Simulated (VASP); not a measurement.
# HfZrSe4 (I-42m) in VASP: notebook

The runs below take HfZrSe4 through relaxation of cell and atoms, with PBE.

All numbers are computed with VASP 6.6.1; they aren't measurements. Logs are shortened: lines on timing, memory, paths and dates and some standing lists are left out, and cuts for length are marked.

## 1. The cell of the first run

The structure is tetragonal, space group I-42m (No. 121). The conventional cell has a = 5.936 Å, b = 5.936 Å, c = 7.600 Å, α = 90.00°, β = 90.00°, γ = 90.00°. Zr (site symmetry -42m) has 8 Se at 2.96 to 3.12 Å and 2 Hf at 3.80 Å within 3.9 Å. Within 2.3 Å of Hf (site symmetry -42m) lie 4 Se at 1.74 Å. Within 2.3 Å of Se (site symmetry m) lie 1 Hf at 1.74 Å.

The cell was generated, and may not be a known phase.

## 2. Relaxation of cell and atoms, PBE

INCAR

```
SYSTEM = HfZrSe4
PREC = Accurate
ENCUT = 500
EDIFF = 1E-7
ISMEAR = 0
SIGMA = 0.1
LREAL = .False.
LASPH = .True.
NELM = 120
ALGO = Normal
ISIF = 3
LWAVE = .False.
LCHARG = .False.
GGA = PE
IBRION = 2
NSW = 90
EDIFFG = -0.04
GGA_COMPAT = .False.
NELMIN = 4
KPAR = 8
```

KPOINTS

```
Automatic mesh
0
Gamma
  4 4 4
  0 0 0
```

POSCAR

```
HfZrSe4
1.0
   -2.9679444600      2.9679444600      3.7998847300
    2.9679444600     -2.9679444600      3.7998847300
    2.9679444600      2.9679444600     -3.7998847300
Zr Hf Se
1 1 4
Direct
    0.5000000000      0.5000000000      0.0000000000
    0.0000000000      0.0000000000      0.0000000000
    0.0344968100      0.0344968100      0.3366426200
    0.9655031900      0.3021458100      0.0000000000
    0.3021458100      0.9655031900      0.0000000000
    0.6978541900      0.6978541900      0.6633573800
```

Potentials or basis: VASP PAW PBE potentials, release 64 (Zr_sv, Hf_pv, Se).

Launch:

```
cat potpaw_PBE.64/Zr_sv/POTCAR potpaw_PBE.64/Hf_pv/POTCAR potpaw_PBE.64/Se/POTCAR > POTCAR
mpirun -np 8 vasp_std > vasp.out
```

OUTCAR:

```text
SYSTEM = HfZrSe4
   PREC = Accurate
   ENCUT = 500
   EDIFF = 1E-7
   ISMEAR = 0
   LREAL = .False.
   LASPH = .True.
   NELM = 120
   ISIF = 3
   GGA = PE
   IBRION = 2
   NSW = 90
   EDIFFG = -0.04
   NELMIN = 4

 ion  position               nearest neighbor table
   1  0.500  0.500  0.000-   6 2.96   4 2.96   5 2.96   3 2.96   6 3.12   3 3.12   5 3.12   4 3.12
                             2 3.80   2 3.80
   2  0.000  0.000  0.000-   3 1.74   4 1.74   5 1.74   6 1.74   1 3.80   1 3.80
   3  0.034  0.034  0.337-   2 1.74   1 2.96   1 3.12
   4  0.966  0.302  0.000-   2 1.74   1 2.96   1 3.12
   5  0.302  0.966  0.000-   2 1.74   1 2.96   1 3.12
   6  0.698  0.698  0.663-   2 1.74   1 2.96   1 3.12

  LATTYP: Found a body centered tetragonal cell.
 ALAT       =     5.9358889200
 C/A-ratio  =     1.2803085709

  Lattice vectors:

 A1 = (  -2.9679444600,   2.9679444600,   3.7998847300)
 A2 = (   2.9679444600,  -2.9679444600,   3.7998847300)
 A3 = (   2.9679444600,   2.9679444600,  -3.7998847300)

Analysis of symmetry for initial positions (statically):
=====================================================================
 Subroutine PRICEL returns:
 Original cell was already a primitive cell.

 Routine SETGRP: Setting up the symmetry group for a
 body centered tetragonal supercell.

 Subroutine GETGRP returns: Found  8 space group operations
 (whereof  8 operations were pure point group operations)
 out of a pool of 16 trial point group operations.

The static configuration has the point symmetry D_2d.

Analysis of symmetry for dynamics (positions and initial velocities):
=====================================================================
 Subroutine PRICEL returns:
 Original cell was already a primitive cell.

 Routine SETGRP: Setting up the symmetry group for a
 body centered tetragonal supercell.

 Subroutine GETGRP returns: Found  8 space group operations
 (whereof  8 operations were pure point group operations)
 out of a pool of 16 trial point group operations.

The dynamic configuration has the point symmetry D_2d.

 Subroutine INISYM returns: Found  8 space group operations
 (whereof  8 operations are pure point group operations),
 and found     1 'primitive' translations

----------------------------------------------------------------------------------------

                                     Primitive cell

  volume of cell :     133.8881

  direct lattice vectors                    reciprocal lattice vectors
    -2.967944460  2.967944460  3.799884730     0.000000000  0.168466764  0.131582939
     2.967944460 -2.967944460  3.799884730     0.168466764  0.000000000  0.131582939
     2.967944460  2.967944460 -3.799884730     0.168466764  0.168466764  0.000000000

  length of vectors
     5.661847101  5.661847101  5.661847101     0.213764170  0.213764170  0.238247983

  position of ions in fractional coordinates (direct lattice)
     0.500000000  0.500000000  0.000000000
     0.000000000  0.000000000  0.000000000
     0.034496810  0.034496810  0.336642620
     0.965503190  0.302145810  0.000000000
     0.302145810  0.965503190  0.000000000
     0.697854190  0.697854190  0.663357380

  ion indices of the primitive-cell ions
   primitive index   ion index
                 1           1
                 2           2
                 3           3
                 4           4
                 5           5
                 6           6

----------------------------------------------------------------------------------------

 KPOINTS: Automatic mesh

Automatic generation of k-mesh.
 Grid dimensions read from file:
 generate k-points for:    4    4    4

 Generating k-lattice:

  Cartesian coordinates                     Fractional coordinates (reciprocal lattice)
     0.000000000  0.042116691  0.032895735     0.250000000  0.000000000  0.000000000
     0.042116691  0.000000000  0.032895735     0.000000000  0.250000000  0.000000000
     0.042116691  0.042116691  0.000000000     0.000000000  0.000000000  0.250000000

  Length of vectors
     0.053441043  0.053441043  0.059561996

  Shift w.r.t. Gamma in fractional coordinates (k-lattice)
     0.000000000  0.000000000  0.000000000

 Subroutine IBZKPT returns following result:
 ===========================================

 Found     13 irreducible k-points:

 Following reciprocal coordinates:
            Coordinates               Weight
  0.000000  0.000000  0.000000      1.000000
  0.250000  0.000000 -0.000000      8.000000
  0.500000  0.000000 -0.000000      4.000000
  0.250000  0.250000 -0.000000      8.000000
  0.500000  0.250000 -0.000000     16.000000
 -0.250000  0.250000  0.000000      4.000000
  0.500000  0.500000 -0.000000      2.000000
  0.250000  0.250000  0.250000      2.000000
 -0.250000  0.250000  0.250000      4.000000
  0.500000  0.500000  0.250000      4.000000
 -0.250000  0.500000  0.250000      8.000000
 -0.250000 -0.250000  0.250000      2.000000
  0.500000  0.500000  0.500000      1.000000
   k-points           NKPTS =     13   k-points in BZ     NKDIM =     13   number of bands    NBANDS=     27
   number of dos      NEDOS =    301   number of ions     NIONS =      6
   total plane-waves  NPLWV =  74088
   dimension x,y,z NGX =    42 NGY =   42 NGZ =   42
   dimension x,y,z NGXF=    84 NGYF=   84 NGZF=   84
   ions per type =               1   1   4
   NGX,Y,Z   is equivalent  to a cutoff of  12.33, 12.33, 12.33 a.u.
   NGXF,Y,Z  is equivalent  to a cutoff of  24.66, 24.66, 24.66 a.u.
 SYSTEM =  HfZrSe4
   PREC   = accura    normal or accurate (medium, high low for compatibility)
   ISTART =      0    job   : 0-new  1-cont  2-samecut
   ICHARG =      2    charge: 1-file 2-atom 10-const
   ISPIN  =      1    spin polarized calculation?
   LNONCOLLINEAR =      F non collinear calculations
   LSORBIT =      F    spin-orbit coupling
   LASPH  =      T    aspherical Exc in radial PAW
   ENCUT  =  500.0 eV  36.75 Ry    6.06 a.u.  10.32 10.32 10.32*2*pi/ulx,y,z
   NELM   =    120;   NELMIN=  4; NELMDL= -5     # of ELM steps
   EDIFF  = 0.1E-06   stopping-criterion for ELM
   LREAL  =      F    real-space projection
   EDIFFG = -.4E-01   stopping-criterion for IOM
   NSW    =     90    number of steps for IOM
   IBRION =      2    ionic relax: 0-MD 1-quasi-New 2-CG
   NFREE  =      1    steps in history (QN), initial steepest desc. (CG)
   ISIF   =      3    stress and relaxation
   ISYM   =      2    0-nonsym 1-usesym 2-fastsym
   POTIM  = 0.5000    time-step for ionic-motion
   TEBEG  =    0.0;   TEEND  =   0.0 temperature during run
   PSTRESS=    0.0 pullay stress
   NELECT =      46.0000    total number of electrons
   NUPDOWN=      -1.0000    fix difference up-down
   EMIN   =  10.00;   EMAX   =-10.00  energy-range for DOS
   EFERMI =   0.00;   METHOD = LEGACY
   ISMEAR =     0;   SIGMA  =   0.10  broadening in eV -4-tet -1-fermi 0-gaus
   EFERMI_NEDOS =   21; number of points for ismear=-14 and -15
   IALGO  =     38    algorithm
   IMIX   =      4    mixing-type and parameters
     AMIX     =   0.40;   BMIX     =  1.00
     AMIX_MAG =   1.60;   BMIX_MAG =  1.00
  volume/ion in A,a.u.               =      22.31       150.59
  Fermi-wavevector in a.u.,A,eV,Ry     =   1.146604  2.166767 17.887590  1.314701
  Thomas-Fermi vector in A             =   2.283288
   LORBIT       =      0    0 simple, 1 ext, 2 COOP (PROOUT), +10 PAW based schemes
   GGA     = PE    functional components
   LHFCALC =     F    Hartree Fock is set to
   AEXX    =    0.0000 exact exchange contribution
   IVDW    =     0    specifies the selected vdW correction
   LEPSILON=     F    determine dielectric tensor
   LRPA    =     F    only Hartree local field effects (RPA)
 conjugate gradient relaxation of ions
 non-spin polarized calculation
 Gauss-broadening in eV      SIGMA  =   0.10
  energy-cutoff  :      500.00
  volume of cell :      133.89
 maximum number of plane-waves:      3413
 NGX is ok and might be reduce to    42

--------------------------------------- Ionic step        1  -------------------------------------------

 number of electron      46.0000001 magnetization

 Free energy of the ion-electron system (eV)
  ---------------------------------------------------
  ext. energy  EPLUGINS =         0.00000000
  ---------------------------------------------------
  free energy    TOTEN  =         3.69831830 eV

  energy without entropy =        3.70493500  energy(sigma->0) =        3.70162665

------------------------ aborting loop because EDIFF is reached ----------------------------------------

  FORCE on cell =-STRESS in cart. coord.  units (eV):
  Direction    XX          YY          ZZ          XY          YZ          ZX
  --------------------------------------------------------------------------------------
  -------------------------------------------------------------------------------------
  Total       89.5716681     89.5716681     85.7902164      0.0000000     -0.0000000      0.0000000
  in kB     1071.8630294   1071.8630294   1026.6121326      0.0000000     -0.0000000      0.0000000
  external PRESSURE =    1056.7793971 kB  Pullay stress =       0.0000000 kB
[... 27 lines left out ...]
--------------------------------------- Ionic step        2  -------------------------------------------

 number of electron      46.0000007 magnetization

------------------------ aborting loop EDIFF was not reached (unconverged)  ----------------------------

  FORCE on cell =-STRESS in cart. coord.  units (eV):
  Direction    XX          YY          ZZ          XY          YZ          ZX
  --------------------------------------------------------------------------------------
  -------------------------------------------------------------------------------------
  Total      -38.9532256    -38.9532256    -76.1934570      0.0000000      0.0000000      0.0000000
  in kB      -93.2230281    -93.2230281   -182.3465110      0.0000000      0.0000000      0.0000000
  external PRESSURE =    -122.9308557 kB  Pullay stress =       0.0000000 kB
[... 858 lines left out ...]
     26       6.4935      0.00000
     27       6.6946      0.00000

[... ionic steps 4 to 52 ...]

--------------------------------------- Ionic step       53  -------------------------------------------

 number of electron      46.0000001 magnetization

------------------------ aborting loop because EDIFF is reached ----------------------------------------
[... 75 lines left out ...]
--------------------------------------- Ionic step       55  -------------------------------------------

 number of electron      46.0000003 magnetization

 Free energy of the ion-electron system (eV)
  ---------------------------------------------------
  ext. energy  EPLUGINS =         0.00000000
  ---------------------------------------------------
  free energy    TOTEN  =       -38.50952500 eV

  energy without entropy =      -38.50952500  energy(sigma->0) =      -38.50952500

 E-fermi :   1.6125     XC(G=0):  -8.2416

 val. band max:        1.1222498836   @ k =   0.5000   0.5000   0.5000
 cond. band min:       2.6490760915   @ k =  -0.2500   0.5000   0.2500
 fundamental gap:      1.5268262079
 Fermi energy:         1.6125231999
[... 421 lines left out ...]
  FREE ENERGIE OF THE ION-ELECTRON SYSTEM (eV)
  ---------------------------------------------------
  free  energy   TOTEN  =       -38.5095249983 eV

  energy  without entropy=      -38.5095249983  energy(sigma->0) =      -38.50952500

 reached required accuracy - stopping structural energy minimisation
```

Wall time 13 min (8 MPI ranks of Intel Xeon Platinum 8375C at 2.90GHz (Ice Lake), shared host); peak memory 0.34 GiB.

What came out:

- Free energy: -38.5095 eV
- Relaxed volume: 33.07 Å³/atom
- Relaxed cell: a = 7.273 Å, b = 7.273 Å, c = 7.273 Å, α = 133.58°, β = 133.58°, γ = 67.74°
- Space group after relaxing (to 0.1 Å): I-42m (No. 121)
- Energy gained by relaxing: 7034.6 meV/atom
- Ionic steps: 55
- Pressure after relaxing: 0.0 GPa
- Largest force after relaxing: 0.006 eV/Å
- Band gap on the k mesh: 1.53 eV (least direct gap 1.72 eV)

Forces in eV/Å, atoms in the order of the input:
```
Zr   0.000  0.000  0.000
Hf   0.000  0.000  0.000
Se   0.004  0.004  0.002
Se   0.004 -0.004 -0.002
Se  -0.004  0.004 -0.002
Se  -0.004 -0.004  0.002
```

Step by step:
```csv
step,energy change (eV),largest force (eV/Å),pressure (GPa),volume (Å³)
1,0.0000,40.5869,105.68,133.89
3,-22.3851,1.5730,-6.39,545.94
5,-31.2825,1.8054,-11.43,280.82
7,-40.7112,1.1346,-5.68,164.03
9,-40.9996,0.8152,-1.04,154.55
11,-41.0032,0.8013,-0.15,153.13
13,-41.3119,0.2518,0.49,150.88
15,-41.3293,0.1720,-0.37,152.76
17,-41.3425,0.1685,-0.58,153.81
19,-41.3539,0.1858,0.30,153.28
21,-41.3726,0.1547,0.24,155.24
23,-41.4533,0.1437,0.47,163.90
25,-41.4966,0.7239,1.74,175.31
27,-41.5164,0.7539,1.57,177.99
29,-41.5745,0.8910,1.22,188.64
31,-41.2869,1.7240,3.02,230.21
33,-41.5547,1.1858,1.46,218.08
35,-41.5993,0.9204,0.34,235.49
37,-41.6381,0.8136,0.13,236.17
39,-41.8763,0.5449,0.02,217.99
41,-41.9196,0.7802,0.33,204.24
43,-42.0837,0.2667,-1.46,198.04
45,-42.1361,0.0851,0.40,189.32
47,-42.1681,0.2893,-0.45,190.31
49,-42.1759,0.1732,0.23,188.67
51,-42.1957,0.0825,0.21,192.11
53,-42.2018,0.1274,-0.72,200.98
55,-42.2078,0.0061,-0.02,198.39
```

Final structure:
```cif
data_structure
_symmetry_space_group_name_H-M 'P 1'
_symmetry_Int_Tables_number 1
_cell_length_a 7.2725
_cell_length_b 7.2725
_cell_length_c 7.2725
_cell_angle_alpha 133.582
_cell_angle_beta 133.582
_cell_angle_gamma 67.741
_cell_volume 198.39
loop_
_atom_site_label
_atom_site_type_symbol
_atom_site_fract_x
_atom_site_fract_y
_atom_site_fract_z
_atom_site_occupancy
Zr1 Zr 0.50000 0.50000 0.00000 1
Hf1 Hf 0.00000 0.00000 0.00000 1
Se1 Se 0.12107 0.12107 0.49617 1
Se2 Se 0.87893 0.37510 0.00000 1
Se3 Se 0.37510 0.87893 0.00000 1
Se4 Se 0.62490 0.62490 0.50383 1
```

Caveat: the volume moved by over 15 % at a fixed basis, so the end points are rough; spin-orbit coupling is left out, which moves the levels of the heavy elements. A k mesh can miss the band edges.

## 3. Relaxation of cell and atoms, PBE

This run uses another cell than the first one, of 36.10 Å³/atom.

INCAR

```
ALGO = Normal
EDIFF = 1E-6
EDIFFG = -0.01
ENCUT = 600
GGA = PE
IBRION = 2
ISIF = 3
ISMEAR = 0
KPAR = 2
LASPH = T
LCHARG = F
LREAL = F
LWAVE = F
NELM = 60
NSW = 100
PREC = Accurate
SIGMA = 0.02
```

KPOINTS

```
k-points
0
Gamma
  8 8 8
```

POSCAR

```
HfZrSe4
1.0
   -2.8464624413      2.8464624413      6.6832197511
    2.8464624413     -2.8464624413      6.6832197511
    2.8464624413      2.8464624413     -6.6832197511
Zr Hf Se
1 1 4
Direct
    0.5000000000      0.5000000000      0.0000000000
    0.0000000000      0.0000000000      0.0000000000
    0.1317879127      0.1317879127      0.4959810695
    0.8682120873      0.3641931568      0.0000000000
    0.3641931568      0.8682120873      0.0000000000
    0.6358068432      0.6358068432      0.5040189305
```

Potentials or basis: VASP PAW PBE potentials, release 64 (Zr_sv, Hf_pv, Se).

Launch:

```
cat potpaw_PBE.64/Zr_sv/POTCAR potpaw_PBE.64/Hf_pv/POTCAR potpaw_PBE.64/Se/POTCAR > POTCAR
mpirun -np 2 vasp_std > vasp.out
```

It took 12 min on 2 MPI ranks of Intel Xeon 6975P-C (Granite Rapids), shared host; peak memory 0.93 GiB.

It converged, with:

```
Free energy                           : -38.6264 eV
Relaxed volume                        : 36.13 Å³/atom
Relaxed cell                          : a = 7.806 Å, b = 7.806 Å, c = 7.806 Å, α = 137.22°, β = 137.22°, γ = 62.09°
Space group after relaxing (to 0.1 Å) : I-42m (No. 121)
Energy gained by relaxing             : 0.0 meV/atom
Ionic steps                           : 8
Pressure after relaxing               : 0.0 GPa
Largest force after relaxing          : 0.006 eV/Å
Band gap on the k mesh                : 1.58 eV (least direct gap 1.69 eV)
```

Forces in eV/Å, atoms in the order of the input:
```
Zr   0.000  0.000  0.000
Hf   0.000  0.000  0.000
Se   0.002  0.002  0.005
Se   0.002 -0.002 -0.005
Se  -0.002  0.002 -0.005
Se  -0.002 -0.002  0.005
```

Final structure:
```
Zr Hf Se
1.0
    -2.84671    2.84671    6.68759
     2.84671   -2.84671    6.68759
     2.84671    2.84671   -6.68759
Zr Hf Se
1 1 4
Direct
  0.50000 0.50000 0.00000
  0.00000 0.00000 0.00000
  0.13192 0.13192 0.49622
  0.86808 0.36430 0.00000
  0.36430 0.86808 0.00000
  0.63570 0.63570 0.50378
```

Levels at points of the mesh, in eV from the valence-band top:
```
           k point  band 19  band 20  band 21  band 22  band 23  band 24  band 25  band 26  band 27
(0.00, 0.00, 0.00)    -0.95    -0.92    -0.92    -0.07    -0.07     1.73     1.73     1.99     2.55
(0.50, 0.00, 0.00)    -1.64    -1.41    -1.31    -0.59    -0.56     1.77     1.88     2.53     2.69
(0.50, 0.50, 0.00)    -1.84    -1.19    -1.01    -0.46    -0.44     2.42     2.69     3.06     3.30
(0.50, 0.50, 0.50)    -0.93    -0.93    -0.68     0.00     0.00     1.74     1.74     2.00     2.53
```

Caveat: spin-orbit coupling is left out, which moves the levels of the heavy elements.
